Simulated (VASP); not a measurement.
Input of a VASP 6.6.1 run:

The input POSCAR:

```
H13O6F
1.0
    5.9814240000      0.0000000000      0.0000000000
    0.0000000000      5.9814240000      0.0000000000
    0.0000000000      0.0000000000      5.9814240000
O H F
6 13 1
Direct
    0.2503417246      0.0177716878      0.5902106254
    0.5464752206      0.6848369218      0.6882140440
   -0.0453069369      0.6668144576      0.9658736782
    0.4705066887      0.3565037356      0.0041294514
    0.2915024917      0.9360814415      0.1473729333
    0.8341993478      1.1491912294      1.1378728544
    0.3563031144      0.1405518151      0.6028664746
    0.2453261966     -0.0188249487      0.4313019776
    0.4181278572      0.7866019864      0.6714956171
    0.5806978405      0.6082330896      0.5486486161
   -0.1884668266      0.6726659070      0.8831174650
   -0.0424982412      0.5251759447      1.0524751297
    0.4915719066      0.4329069466      0.1410366495
    0.4547077753      0.4711921442     -0.1135515556
    0.3429116545      1.0695446435      0.0679604054
    0.1862934311      0.8540274022      0.0545187902
    0.7100315911      1.1997310339      1.0396019409
    0.8581066983      0.9862032854      1.1061747169
    0.7424486209      0.2095821998      0.3416410540
    0.6403826246      0.3104110326      0.4380729405
```

File INCAR.step1:

```
SYSTEM = H13O6F
PREC = Accurate
ENCUT = 520
ISMEAR = -1
SIGMA = 0.05
LREAL = Auto
LASPH = .TRUE.
NELM = 100
NBANDS = 44
GGA = PE
ALGO = Normal
EDIFF = 1E-4
LWAVE = .TRUE.
LCHARG = .FALSE.
```

File INCAR.step2:

```
SYSTEM = H13O6F
PREC = Accurate
ENCUT = 520
EDIFF = 1E-6
ISMEAR = -1
SIGMA = 0.05
LREAL = Auto
LASPH = .TRUE.
NELM = 100
ALGO = Normal
ISIF = 2
LWAVE = .FALSE.
LCHARG = .FALSE.
METAGGA = R2SCAN
LMIXTAU = .TRUE.
IVDW = 12
VDW_S6 = 1.0
VDW_S8 = 0.78981345
VDW_A1 = 0.49484001
VDW_A2 = 5.73083694
NBANDS = 44
ISTART = 1
```

Contents of KPOINTS:

```
Automatic mesh
0
G
  1 1 1
  0 0 0
```

Potentials or basis: VASP PAW PBE potentials, release 64 (O, H, F).

Run with:

```sh
$ cat potpaw_PBE.64/O/POTCAR potpaw_PBE.64/H/POTCAR potpaw_PBE.64/F/POTCAR > POTCAR
$ cp INCAR.step1 INCAR
$ mpirun -np 1 vasp_gam > vasp.out
$ cp INCAR.step2 INCAR
$ mpirun -np 1 vasp_gam > vasp.out
```

Question: Estimate the largest force.

Answer: 1.608 eV/Å.

Question: Predict the dispersion energy per atom.

Answer: -0.015 eV.

Question: What does it give for the pressure?

Answer: -1.5 GPa.

Forces in eV/Å, atoms in the order of the input:
```
O    0.114  0.149  0.479
O    0.194 -0.481  0.469
O   -0.545 -0.666  0.505
O   -0.275 -0.443 -1.223
O    0.386 -0.220 -0.050
O    0.015 -1.548 -0.435
H   -0.193 -0.269 -0.243
H    0.097  0.226 -0.203
H    0.114  0.317 -0.478
H   -0.236  0.158  0.327
H    0.553 -0.176  0.100
H   -0.142  0.984 -0.799
H   -0.002  0.526  1.032
H    0.301 -0.041  0.021
H   -0.417 -0.303  0.115
H    0.068  0.179 -0.115
H    0.198 -0.056  0.202
H    0.001  1.309  0.283
H   -0.367  0.548 -0.222
F    0.137 -0.193  0.235
```

Caveat: the k points lie up to 1.05 Å⁻¹ apart, too coarse for converged energies, forces and pressures; the PAW data sets were made with another functional, which shifts forces and pressure a little.

The r2SCAN+D3(BJ) single point behind this (20 atoms in its input) needed 1.8 min on one MPI rank of Intel Xeon 8481C. The host was shared with other jobs.
